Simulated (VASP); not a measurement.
BeSn2S3, 6 atoms in the cell. The structure is orthorhombic, space group Amm2 (No. 38). The conventional cell has a = 4.104 Å, b = 4.136 Å, c = 15.381 Å, α = 90.00°, β = 90.00°, γ = 90.00°. Within 3.8 Å of Be (site symmetry mm2) lie 8 S at 2.91 to 3.57 Å and 4 Sn at 3.12 to 3.15 Å. Within 3.9 Å of Sn (site symmetry mm2) lie 8 S at 2.97 to 3.20 Å and 2 Be at 3.15 Å and 2 Sn at 3.61 Å. Sn (site symmetry mm2) has 8 S at 2.96 to 3.19 Å and 2 Be at 3.12 Å and 2 Sn at 3.61 Å within 3.9 Å. S (site symmetry mm2) has 4 Be at 2.91 Å and 4 Sn at 3.10 to 3.16 Å and 4 S at 3.54 to 3.57 Å within 3.8 Å. Within 3.7 Å of S (site symmetry mm2) lie 4 S at 2.79 to 3.57 Å and 6 Sn at 2.96 to 3.20 Å and 2 Be at 3.54 Å. Within 3.7 Å of S (site symmetry mm2) lie 4 S at 2.79 to 3.54 Å and 6 Sn at 2.97 to 3.19 Å and 2 Be at 3.57 Å. The cell was generated, and may not be a known phase.

| Item | Value |
| --- | --- |
| Program | VASP 6.6.1 |
| Task | relaxation of cell and atoms |
| Functional | PBE |
| Potentials or basis | VASP PAW PBE potentials, release 64 (Be, Sn_d, S) |
| Cutoff | 600 eV |
| k mesh | 3 × 3 × 3 |
| Occupations | gaussian, width 0.15 eV |
| Spin | no spin polarisation |
| Dipole correction | no |
| Further INCAR settings | ALGO = Normal; EDIFF = 1e-07; IBRION = 2; EDIFFG = -0.08; NSW = 36; ISIF = 3 |

Potentials or basis: VASP PAW PBE potentials, release 64 (Be, Sn_d, S).

Run with:

```sh
$ cat potpaw_PBE.64/Be/POTCAR potpaw_PBE.64/Sn_d/POTCAR potpaw_PBE.64/S/POTCAR > POTCAR
$ mpirun -np 1 vasp_std > vasp.out
```

Hardware: 1 thread of Intel(R) Xeon(R) Platinum 8259CL CPU @ 2.50GHz (Skylake/Cascade Lake) (shared host).

Task: Estimate the wall time of this run.

Result: Run time: 16 min on 1 thread of Intel(R) Xeon(R) Platinum 8259CL CPU @ 2.50GHz (Skylake/Cascade Lake), on a shared host, peak memory 0.42 GiB. Counts: scf iterations 226, k points 8, ion steps 21.
